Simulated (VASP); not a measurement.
Here is a VASP 6.6.1 calculation.

INCAR

```
  PREC = Accurate
  ENCUT = 520
  EDIFF = 1E-6
  ISMEAR = 0
  SIGMA = 0.15
  LREAL = False
  LASPH = True
  NELM = 60
  ALGO = Normal
  ISIF = 2
  LWAVE = False
  LCHARG = False
  GGA = PS
  NBANDS = 58
```

KPOINTS

```
Automatic mesh
0
Gamma
  8 8 8
```

POSCAR

```
W3O
1.0
    4.8313496660      0.0000000000      0.0000000000
    0.0000000000      4.8313496660      0.0000000000
    0.0000000000      0.0000000000      4.8313496660
W O
6 2
Direct
    0.4998794718      0.7500000000      0.0000000000
    0.0001205282      0.4998794718      0.7500000000
    0.2500000000      0.0001205282      0.5000000000
    0.4998794718      0.2500000000      0.0000000000
    0.0001205282      0.4998794718      0.2500000000
    0.7500000000      0.0001205282      0.5000000000
    0.4952433643      0.4952433643      0.5000000000
    0.0047566357      0.0047566357      0.0000000000
```

Potentials or basis: VASP PAW PBE potentials, release 64 (W_sv, O).

The run is started by

```sh
$ cat potpaw_PBE.64/W_sv/POTCAR potpaw_PBE.64/O/POTCAR > POTCAR
$ mpirun -np 1 vasp_std > vasp.out
```

Problem. Estimate the band gap on the k mesh.

Solution. Zero (bands 48 and 49 overlap by 0.95 eV).

Problem. Predict the largest force.

Solution. 0.164 eV/Å.

Problem. Predict the pressure.

Solution. 1.0 GPa.

Forces on the atoms (eV/Å):
```
W   -0.031 -0.001  0.000
W    0.033 -0.033  0.000
W   -0.001  0.034  0.000
W   -0.034  0.001  0.000
W    0.033 -0.033  0.000
W    0.001  0.031  0.000
O   -0.116 -0.116  0.000
O    0.116  0.116  0.000
```

Caveat: the cell differs from its parent crystal (atoms displaced along a vibrational mode); the PAW data sets were made with another functional, which shifts forces and pressure a little; spin-orbit coupling is left out, which moves the levels of the heavy elements.

Run time: the PBEsol single point behind this (8 atoms in its input) took 8.9 min of wall time on one MPI rank of Intel Xeon 8259CL. The host was shared with other jobs, which can slow a run.
